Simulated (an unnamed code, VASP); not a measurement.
## One calculation of Si5PdW, two programs

```
Si Pd W
1.0
     3.80963    0.00000    0.00000
     0.00000    3.80963    0.00000
     0.00000    0.00000    7.23997
Si Pd W
5 1 1
Direct
  0.50000 0.00000 0.76381
  0.50000 0.00000 0.23619
  0.00000 0.50000 0.76381
  0.00000 0.50000 0.23619
  0.00000 0.00000 0.50000
  0.00000 0.00000 0.00000
  0.50000 0.50000 0.50000
```

Alike in both runs: task relaxation of cell and atoms; functional PBE; k mesh 8 × 8 × 4; occupations gaussian, width 0.1 eV; no spin polarisation.

|  | VASP | unnamed code |
| --- | --- | --- |
| version | VASP 6.6.1 | unnamed code |
| potentials or method | VASP PAW PBE potentials, release 64 (Si, Pd, W_sv) | scalar-relativistic, plane waves, PAW |
| plane-wave cutoff (eV) | 600 | 420 |
| valence electrons in the cell | 44 | 52 |

The unnamed code gave:

- gap on the k mesh at the Fermi level, each at its own relaxed structure (eV): none
- relaxed volume (Å³/atom): 15.01
- relaxed length of the cell vector where the two differ most in proportion (Å): 7.244

Question: Which values does VASP return?

Answer: gap on the k mesh at the Fermi level, each at its own relaxed structure (eV): none; relaxed volume (Å³/atom): 15.01; relaxed length of the cell vector where the two differ most in proportion (Å): 7.249.

A gap of «none» marks a metal or a gap that the smearing closes. VASP's potentials hold 44 valence electrons a cell and the unnamed code's 52, so a difference there can come from the potentials and not from the codes.

Spin-orbit coupling is off throughout.

Time and hardware:

- unnamed code: 16 s of wall time on 3 threads of an Intel Xeon at 2.7 GHz, started by `dft run input.yaml --threads 3 --pin off --max-ram 7680MiB --backend cpu --events-out ev --progress --plain --runs-dir out`.

Each time is that of a single run on a shared host, so it is rough. The unnamed code's time covers its whole relaxation, of 4 steps. The unnamed code was a development build. These times show the scale of the cost.
